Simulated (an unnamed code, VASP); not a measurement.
Zn2GeN2 in VASP and in the unnamed code

```
Zn Ge N
1.0
     5.83525    0.00000    0.00000
    -2.91762    5.05347    0.00000
     0.00000    0.00000    4.29270
Zn Ge N
2 1 2
Direct
  0.33333 0.66667 0.21772
  0.66667 0.33333 0.78228
  0.00000 0.00000 0.50000
  0.00000 0.00000 0.71850
  0.00000 0.00000 0.28150
```

Alike in both runs: task single point; functional PBE; k mesh 3 × 3 × 4; occupations gaussian, width 0.1 eV; no spin polarisation.

|  | VASP | unnamed code |
| --- | --- | --- |
| version | VASP 6.6.1 | unnamed code |
| potentials or method | VASP PAW PBE potentials, release 64 (Zn, Ge_d, N) | scalar-relativistic, plane waves, PAW |
| plane-wave cutoff (eV) | 520 | 420 |
| valence electrons in the cell | 48 | 48 |

The unnamed code gave:

```
gap on the k mesh at the Fermi level (eV) : none
rms of the force components (eV/Å)        : 84.710
```

Task: Which values does VASP return?

Result: gap on the k mesh at the Fermi level (eV): none; rms of the force components (eV/Å): 111.897.

Atom by atom the forces differ by 27.187 eV/Å (rms over components). A gap of «none» marks a metal or a gap that the smearing closes.

The k mesh is coarse, so the values compare programs but aren't converged.

Run times:

|  | VASP | unnamed code |
| --- | --- | --- |
| wall time | not given | 8.6 s |
| run on | 1 core | 1 thread |
| processor | Intel Xeon 8259CL | Intel Xeon at 2.5 GHz (Skylake/Cascade Lake) |
| launch command | `mpirun -np 1 vasp_std > vasp.out` | `dft run input.yaml --threads 1 --pin off --max-ram 2560MiB --backend cpu --events-out ev --progress --plain --runs-dir out` |

Each time is that of a single run on a host shared with other jobs, which can slow it. A run may also have computed things that aren't shown. The unnamed code was a development build.
